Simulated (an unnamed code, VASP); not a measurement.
## Two plane-wave programs on GdO

```xyz
2
Lattice="0.0000 2.7000 2.7000 2.7000 0.0000 2.7000 2.7000 2.7000 0.0000" Properties=species:S:1:pos:R:3 pbc="T T T"
Gd    0.0230    2.6689    2.6607
O     1.3714    1.2645    1.2595
```

Alike in both runs: task single point; functional PBE; k mesh 6 × 6 × 6; collinear spin.

```csv
,VASP,unnamed code
version,VASP 6.6.1,unnamed code
potentials or method,"VASP PAW PBE potentials, release 64 (Gd, O), cutoff 520 eV","plane waves, PAW"
occupations,"fermi-dirac, width 0.1 eV",fermi-dirac
valence electrons in the cell,24,24
```

```tsv
	VASP	unnamed code	unnamed code less VASP
pressure (GPa)	0.0	-0.2	-0.22
traceless stress, the component that is largest in VASP (GPa)	0.58	0.54	-0.045
rms of the force components (eV/Å)	0.099	0.095	-0.0039
net moment per atom (μB)	3.76	3.75	-0.012
size of the moment on the site where the two differ most (μB)	6.84	6.77	-0.074
```

Site moments also hang on the region over which each program counts them. Atom by atom the forces differ by 0.004 eV/Å (rms over components). The unnamed code's warnings: given moment on shells, stress scf threshold loose.

Neither program's run includes spin-orbit coupling.
